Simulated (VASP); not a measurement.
# Ni (Pm-3n) in VASP: notebook

Ni is run at these levels: RPBE; tasks: single point.

Everything below comes from runs of VASP 6.6.1. Logs are shortened: lines on timing, memory, paths and dates and some standing lists are left out, and cuts for length are marked.

## Step 1: The cell of the first run

Symmetry: Pm-3n, No. 223, cubic system. Conventional cell: a = 4.505 Å, b = 4.505 Å, c = 4.505 Å, α = 90.00°, β = 90.00°, γ = 90.00°. Within 3.3 Å of Ni (site symmetry m-3) lie 12 Ni at 2.52 Å. Ni (site symmetry -4m2) has 14 Ni at 2.25 to 2.76 Å within 3.0 Å.

## Step 2: Single point, RPBE

File INCAR:

```
PREC = Accurate
ENCUT = 520
EDIFF = 1E-6
ISMEAR = -1
SIGMA = 0.1
LREAL = F
LASPH = T
NELM = 100
ALGO = Normal
ISIF = 2
LWAVE = F
LCHARG = F
GGA = RP
NBANDS = 50
```

File KPOINTS:

```
Automatic mesh
0
Gamma
  6 6 6
```

File POSCAR:

```
Ni
1.0
    4.5053909647      0.0000000000      0.0000000000
    0.0000000000      4.5053909647      0.0000000000
    0.0000000000      0.0000000000      4.5053909647
Ni
8
Direct
    1.0000000000      0.0000000000      0.0000000000
    0.5000000000      0.5000000000      0.5000000000
    0.2500000000      0.0000000000      0.5000000000
    0.7500000000      0.0000000000      0.5000000000
    0.5000000000      0.2500000000      0.0000000000
    0.5000000000      0.7500000000      0.0000000000
    0.0000000000      0.5000000000      0.2500000000
    0.0000000000      0.5000000000      0.7500000000
```

Potentials or basis: VASP PAW PBE potentials, release 64 (Ni).

The run is started by

```bash
cat potpaw_PBE.64/Ni/POTCAR > POTCAR
mpirun -np 1 vasp_std > vasp.out
```

OUTCAR:

```text
PREC = Accurate
   ENCUT = 520
   EDIFF = 1E-6
   ISMEAR = -1
   LREAL = F
   LASPH = T
   NELM = 100
   ISIF = 2
   GGA = RP

 ion  position               nearest neighbor table
   1  0.000  0.000  0.000-   3 2.52   4 2.52   5 2.52   6 2.52   7 2.52   8 2.52   3 2.52   4 2.52
                             7 2.52   8 2.52   5 2.52   6 2.52
   2  0.500  0.500  0.500-   3 2.52   4 2.52   5 2.52   6 2.52   7 2.52   8 2.52   5 2.52   6 2.52
                             3 2.52   4 2.52   7 2.52   8 2.52
   3  0.250  0.000  0.500-   4 2.25   4 2.25   1 2.52   1 2.52   2 2.52   2 2.52   5 2.76   6 2.76
                             6 2.76   5 2.76   8 2.76   7 2.76   8 2.76   7 2.76
   4  0.750  0.000  0.500-   3 2.25   3 2.25   1 2.52   1 2.52   2 2.52   2 2.52   5 2.76   6 2.76
                             6 2.76   5 2.76   8 2.76   7 2.76   8 2.76   7 2.76
   5  0.500  0.250  0.000-   6 2.25   6 2.25   1 2.52   2 2.52   2 2.52   1 2.52   3 2.76   4 2.76
                             3 2.76   4 2.76   8 2.76   7 2.76   7 2.76   8 2.76
   6  0.500  0.750  0.000-   5 2.25   5 2.25   1 2.52   2 2.52   2 2.52   1 2.52   3 2.76   4 2.76
                             3 2.76   4 2.76   8 2.76   7 2.76   7 2.76   8 2.76
   7  0.000  0.500  0.250-   8 2.25   8 2.25   1 2.52   2 2.52   1 2.52   2 2.52   3 2.76   4 2.76
                             5 2.76   3 2.76   4 2.76   6 2.76   5 2.76   6 2.76
   8  0.000  0.500  0.750-   7 2.25   7 2.25   1 2.52   2 2.52   1 2.52   2 2.52   3 2.76   4 2.76
                             5 2.76   3 2.76   4 2.76   6 2.76   5 2.76   6 2.76

  LATTYP: Found a simple cubic cell.
 ALAT       =     4.5053909647

  Lattice vectors:

 A1 = (   4.5053909647,   0.0000000000,   0.0000000000)
 A2 = (   0.0000000000,   4.5053909647,   0.0000000000)
 A3 = (   0.0000000000,   0.0000000000,   4.5053909647)

Analysis of symmetry for initial positions (statically):
=====================================================================
 Subroutine PRICEL returns:
 Original cell was already a primitive cell.

 Routine SETGRP: Setting up the symmetry group for a
 simple cubic supercell.

 Subroutine GETGRP returns: Found 48 space group operations
 (whereof 24 operations were pure point group operations)
 out of a pool of 48 trial point group operations.

The static configuration has the point symmetry T_h .
 The point group associated with its full space group is O_h .

Analysis of symmetry for dynamics (positions and initial velocities):
=====================================================================
 Subroutine PRICEL returns:
 Original cell was already a primitive cell.

 Routine SETGRP: Setting up the symmetry group for a
 simple cubic supercell.

 Subroutine GETGRP returns: Found 48 space group operations
 (whereof 24 operations were pure point group operations)
 out of a pool of 48 trial point group operations.

The dynamic configuration has the point symmetry T_h .
 The point group associated with its full space group is O_h .

 Subroutine INISYM returns: Found 48 space group operations
 (whereof 24 operations are pure point group operations),
 and found     1 'primitive' translations

----------------------------------------------------------------------------------------

                                     Primitive cell

  volume of cell :      91.4529

  direct lattice vectors                    reciprocal lattice vectors
     4.505390965  0.000000000  0.000000000     0.221956320  0.000000000  0.000000000
     0.000000000  4.505390965  0.000000000     0.000000000  0.221956320  0.000000000
     0.000000000  0.000000000  4.505390965     0.000000000  0.000000000  0.221956320

  length of vectors
     4.505390965  4.505390965  4.505390965     0.221956320  0.221956320  0.221956320

  position of ions in fractional coordinates (direct lattice)
     0.000000000  0.000000000  0.000000000
     0.500000000  0.500000000  0.500000000
     0.250000000  0.000000000  0.500000000
     0.750000000  0.000000000  0.500000000
     0.500000000  0.250000000  0.000000000
     0.500000000  0.750000000  0.000000000
     0.000000000  0.500000000  0.250000000
     0.000000000  0.500000000  0.750000000

  ion indices of the primitive-cell ions
   primitive index   ion index
                 1           1
                 2           2
                 3           3
                 4           4
                 5           5
                 6           6
                 7           7
                 8           8

----------------------------------------------------------------------------------------

 KPOINTS: Automatic mesh

Automatic generation of k-mesh.
 Grid dimensions read from file:
 generate k-points for:    6    6    6

 Generating k-lattice:

  Cartesian coordinates                     Fractional coordinates (reciprocal lattice)
     0.036992720  0.000000000  0.000000000     0.166666667  0.000000000  0.000000000
     0.000000000  0.036992720  0.000000000     0.000000000  0.166666667  0.000000000
     0.000000000  0.000000000  0.036992720     0.000000000  0.000000000  0.166666667

  Length of vectors
     0.036992720  0.036992720  0.036992720

  Shift w.r.t. Gamma in fractional coordinates (k-lattice)
     0.000000000  0.000000000  0.000000000

 Subroutine IBZKPT returns following result:
 ===========================================

 Found     20 irreducible k-points:

 Following reciprocal coordinates:
            Coordinates               Weight
  0.000000  0.000000  0.000000      1.000000
  0.166667  0.000000  0.000000      6.000000
  0.333333  0.000000  0.000000      6.000000
  0.500000  0.000000  0.000000      3.000000
  0.166667  0.166667  0.000000     12.000000
  0.333333  0.166667  0.000000     24.000000
[... 12 lines left out ...]
  0.500000  0.500000  0.333333      6.000000
  0.500000  0.500000  0.500000      1.000000
   k-points           NKPTS =     20   k-points in BZ     NKDIM =     20   number of bands    NBANDS=     50
   number of dos      NEDOS =    301   number of ions     NIONS =      8
   total plane-waves  NPLWV =  46656
   dimension x,y,z NGX =    36 NGY =   36 NGZ =   36
   dimension x,y,z NGXF=    72 NGYF=   72 NGZF=   72
   ions per type =               8
   NGX,Y,Z   is equivalent  to a cutoff of  13.28, 13.28, 13.28 a.u.
   NGXF,Y,Z  is equivalent  to a cutoff of  26.57, 26.57, 26.57 a.u.
 SYSTEM =  unknown system
   PREC   = accura    normal or accurate (medium, high low for compatibility)
   ISTART =      0    job   : 0-new  1-cont  2-samecut
   ICHARG =      2    charge: 1-file 2-atom 10-const
   ISPIN  =      1    spin polarized calculation?
   LNONCOLLINEAR =      F non collinear calculations
   LSORBIT =      F    spin-orbit coupling
   LASPH  =      T    aspherical Exc in radial PAW
   ENCUT  =  520.0 eV  38.22 Ry    6.18 a.u.   8.38  8.38  8.38*2*pi/ulx,y,z
   NELM   =    100;   NELMIN=  2; NELMDL= -5     # of ELM steps
   EDIFF  = 0.1E-05   stopping-criterion for ELM
   LREAL  =      F    real-space projection
   EDIFFG = 0.1E-04   stopping-criterion for IOM
   NSW    =      0    number of steps for IOM
   IBRION =     -1    ionic relax: 0-MD 1-quasi-New 2-CG
   NFREE  =      0    steps in history (QN), initial steepest desc. (CG)
   ISIF   =      2    stress and relaxation
   ISYM   =      2    0-nonsym 1-usesym 2-fastsym
   POTIM  = 0.5000    time-step for ionic-motion
   TEBEG  =    0.0;   TEEND  =   0.0 temperature during run
   PSTRESS=    0.0 pullay stress
   NELECT =      80.0000    total number of electrons
   NUPDOWN=      -1.0000    fix difference up-down
   EMIN   =  10.00;   EMAX   =-10.00  energy-range for DOS
   EFERMI =   0.00;   METHOD = LEGACY
   ISMEAR =    -1;   SIGMA  =   0.10  broadening in eV -4-tet -1-fermi 0-gaus
   EFERMI_NEDOS =   21; number of points for ismear=-14 and -15
   IALGO  =     38    algorithm
   IMIX   =      4    mixing-type and parameters
     AMIX     =   0.40;   BMIX     =  1.00
     AMIX_MAG =   1.60;   BMIX_MAG =  1.00
  volume/ion in A,a.u.               =      11.43        77.14
  Fermi-wavevector in a.u.,A,eV,Ry     =   1.565690  2.958724 33.353105  2.451384
  Thomas-Fermi vector in A             =   2.668128
   LORBIT       =      0    0 simple, 1 ext, 2 COOP (PROOUT), +10 PAW based schemes
   GGA     = RP    functional components
   LHFCALC =     F    Hartree Fock is set to
   AEXX    =    0.0000 exact exchange contribution
   IVDW    =     0    specifies the selected vdW correction
   LEPSILON=     F    determine dielectric tensor
   LRPA    =     F    only Hartree local field effects (RPA)
 non-spin polarized calculation
  energy-cutoff  :      520.00
  volume of cell :       91.45
 maximum number of plane-waves:      2517
 NGX is ok and might be reduce to    36
   NGX = 17   NGY = 17   NGZ = 17

 number of electron      79.9999953 magnetization

 Free energy of the ion-electron system (eV)
  ---------------------------------------------------
  ext. energy  EPLUGINS =         0.00000000
  ---------------------------------------------------
  free energy    TOTEN  =       -38.65227123 eV

  energy without entropy =      -37.95897247  energy(sigma->0) =      -38.30562185

 E-fermi :   8.7007     XC(G=0): -12.8247

 val. band max:        8.6975284893   @ k =   0.0000   0.0000   0.0000
 cond. band min:       8.7020337099   @ k =   0.1667   0.0000   0.0000
 fundamental gap:      0.0045052205
 Fermi energy:         8.7006860804

 k-point     1 :       0.0000    0.0000    0.0000
  band No.  band energies     occupation
      1       0.1697      2.00000
      2       4.4105      2.00000
      3       4.4105      2.00000
      4       4.9960      2.00000
      5       5.4738      2.00000
      6       5.4738      2.00000
[... 42 lines left out ...]
     49      16.8470      0.00000
     50      16.8470      0.00000

 k-point     2 :       0.1667    0.0000    0.0000
  band No.  band energies     occupation
      1       0.3893      2.00000
      2       4.1755      2.00000
      3       4.5397      2.00000
      4       4.7420      2.00000
      5       5.4272      2.00000
      6       5.4272      2.00000
[... 946 lines left out ...]
 k-point    20 :       0.5000    0.5000    0.5000
  band No.  band energies     occupation
      1       4.5941      2.00000
      2       4.5941      2.00000
      3       4.5941      2.00000
      4       4.5941      2.00000
      5       4.5941      2.00000
      6       4.5941      2.00000
[... 42 lines left out ...]
     49      22.7845      0.00000
     50      22.7861      0.00000

------------------------ aborting loop because EDIFF is reached ----------------------------------------

  FORCE on cell =-STRESS in cart. coord.  units (eV):
  Direction    XX          YY          ZZ          XY          YZ          ZX
  --------------------------------------------------------------------------------------
  -------------------------------------------------------------------------------------
  Total        0.1122595      0.1122595      0.1122595     -0.0000000     -0.0000000      0.0000000
  in kB        1.9666921      1.9666921      1.9666921     -0.0000000     -0.0000000      0.0000000
  external PRESSURE =       1.9666921 kB  Pullay stress =       0.0000000 kB

 VOLUME and BASIS-vectors are now :
 -----------------------------------------------------------------------------
  energy-cutoff  :      520.00
  volume of cell :       91.45
      direct lattice vectors                 reciprocal lattice vectors
     4.505390965  0.000000000  0.000000000     0.221956320  0.000000000  0.000000000
     0.000000000  4.505390965  0.000000000     0.000000000  0.221956320  0.000000000
     0.000000000  0.000000000  4.505390965     0.000000000  0.000000000  0.221956320

 POSITION                                       TOTAL-FORCE (eV/Angst)
 -----------------------------------------------------------------------------------
      0.00000      0.00000      0.00000         0.000000      0.000000     -0.000000
      2.25270      2.25270      2.25270         0.000000      0.000000     -0.000000
      1.12635      0.00000      2.25270         0.000000     -0.000000      0.000000
      3.37904      0.00000      2.25270        -0.000000     -0.000000     -0.000000
      2.25270      1.12635      0.00000        -0.000000      0.000000      0.000000
      2.25270      3.37904      0.00000         0.000000      0.000000     -0.000000
      0.00000      2.25270      1.12635        -0.000000      0.000000     -0.000000
      0.00000      2.25270      3.37904        -0.000000     -0.000000      0.000000
 -----------------------------------------------------------------------------------
    total drift:                                0.000000      0.000000     -0.000000

  FREE ENERGIE OF THE ION-ELECTRON SYSTEM (eV)
  ---------------------------------------------------
  free  energy   TOTEN  =       -38.6522712269 eV

  energy  without entropy=      -37.9589724674  energy(sigma->0) =      -38.30562185
```

Wall time 81 s (1 thread of AMD EPYC 7R13 (Zen 3), shared host); peak memory 0.2 GiB.

What came out:

| Property | Result |
| --- | --- |
| Free energy | -38.6523 eV |
| Pressure | 0.2 GPa |
| Band gap on the k mesh | zero (band 40 reaches 8.70 eV, above the bottom of band 41 at 8.58 eV) |

Caveat: the PAW data sets were made with another functional, which shifts forces and pressure a little; the run has no spin polarisation. Spin polarisation is off, so any magnetic state and its effect on volume and gap are missing.

## Step 3: Single point, RPBE, collinear spin, ferromagnetic start

This run uses another cell than the first one, of 11.48 Å³/atom, 1.004 times its volume.

File INCAR:

```
PREC = Accurate
ENCUT = 520
EDIFF = 1E-7
ISMEAR = -1
SIGMA = 0.05
LREAL = False
LASPH = True
NELM = 150
ALGO = Normal
ISIF = 2
LWAVE = False
LCHARG = True
ISPIN = 2
MAGMOM = 0.8 0.8 0.8 0.8 0.8 0.8 0.8 0.8
LORBIT = 11
LMAXMIX = 4
GGA = RP
LELF = True
LVHAR = True
NBANDS = 54
```

File KPOINTS:

```
regular mesh
0
Gamma
  6 6 6
```

File POSCAR:

```
Ni
1.0
    4.5114659494      0.0000000000      0.0000000000
    0.0000000000      4.5114659494      0.0000000000
    0.0000000000      0.0000000000      4.5114659494
Ni
8
Direct
    1.0000000000      1.0000000000      0.0000000000
    0.5000000000      0.5000000000      0.5000000000
    0.2500000000      0.0000000000      0.5000000000
    0.7500000000      0.0000000000      0.5000000000
    0.5000000000      0.2500000000      0.0000000000
    0.5000000000      0.7500000000      0.0000000000
    0.0000000000      0.5000000000      0.2500000000
    0.0000000000      0.5000000000      0.7500000000
```

Potentials or basis: VASP PAW PBE potentials, release 64 (Ni).

The run is started by

```bash
cat potpaw_PBE.64/Ni/POTCAR > POTCAR
mpirun -np 1 vasp_std > vasp.out
```

Wall time 7.2 min (1 thread of Oxide Virtual Turin-like, shared host); peak memory 0.28 GiB.

It converged, with:

- Free energy: -38.6471 eV
- Pressure: 0.1 GPa
- Net moment: 4.61 μB per cell
- Site moments: Ni +0.60, +0.59 μB
- Valence electrons inside the program's atomic spheres: Ni 9.24

Levels at points of the mesh, in eV from the Fermi level:
Spin up:
```
           k point  band 39  band 40  band 41  band 42  band 43  band 44  band 45  band 46
(0.00, 0.00, 0.00)    -0.52    -0.52    -0.52     1.01     1.01     1.01     2.47     2.47
(0.50, 0.00, 0.00)    -0.52    -0.52    -0.30    -0.30     1.84     1.84     2.31     2.31
(0.50, 0.50, 0.00)    -0.64    -0.56    -0.49    -0.41    -0.41    -0.25     2.20     3.89
(0.50, 0.50, 0.50)    -0.76    -0.76     0.18     0.18     0.18     0.18     0.18     0.18
```
Spin down:
```csv
k point,band 34,band 35,band 36,band 37,band 38,band 39,band 40,band 41,band 42,band 43
"(0.00, 0.00, 0.00)",-0.25,-0.25,0.02,0.02,0.02,0.19,0.19,0.19,1.50,1.50
"(0.50, 0.00, 0.00)",-0.19,-0.17,-0.17,-0.15,-0.15,0.17,0.17,0.45,0.45,2.10
"(0.50, 0.50, 0.00)",-0.36,-0.15,-0.15,-0.08,0.01,0.04,0.04,0.22,0.28,0.28
"(0.50, 0.50, 0.50)",-0.13,-0.13,-0.13,-0.09,-0.09,-0.09,-0.09,0.70,0.70,0.70
```

Caveat: the PAW data sets were made with another functional, which shifts forces and pressure a little.
